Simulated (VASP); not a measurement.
Here is a VASP 6.6.1 calculation.

The input INCAR:

```
SYSTEM = AlN
PREC = Accurate
ENCUT = 520
EDIFF = 1E-6
ISMEAR = 0
SIGMA = 0.02
LREAL = .FALSE.
LASPH = .TRUE.
NELM = 120
ALGO = Normal
ISIF = 2
LWAVE = .FALSE.
LCHARG = .FALSE.
LDIPOL = .TRUE.
IDIPOL = 3
DIPOL = 0.5 0.5 0.500
GGA = PE
IVDW = 12
NBANDS = 11
GGA_COMPAT = .FALSE.
NELMDL = -8
```

KPOINTS

```
Automatic mesh
0
G
  9 9 1
  0 0 0
```

File POSCAR:

```
AlN
1.0
    3.1270000000      0.0000000000      0.0000000000
   -1.5635000000      2.7080614376      0.0000000000
    0.0000000000      0.0000000000     28.0000000000
Al N
1 1
Direct
    0.3333333333      0.6666666667      0.5153035714
    0.6666666667      0.3333333333      0.4846964286
```

Potentials or basis: VASP PAW PBE potentials, release 64 (Al, N).

Run with:

```sh
$ cat potpaw_PBE.64/Al/POTCAR potpaw_PBE.64/N/POTCAR > POTCAR
$ mpirun -np 1 vasp_std > vasp.out
```

Task: Estimate the largest force.

Result: 5.336 eV/Å.

Task: Estimate the band gap on the k mesh.

Result: 0.22 eV.

Task: Predict the dispersion energy per atom.

Result: -0.090 eV.

Forces in eV/Å, atoms in the order of the input:
```
Al   0.000  0.000 -5.336
N    0.000  0.000  5.336
```

Caveat: semilocal functionals underestimate gaps, and a narrow one can read as zero.

The PBE+D3(BJ) single point behind this (2 atoms in its input) took 91 s of wall time on one MPI rank of Intel Xeon 8259CL. The host was shared with other jobs.
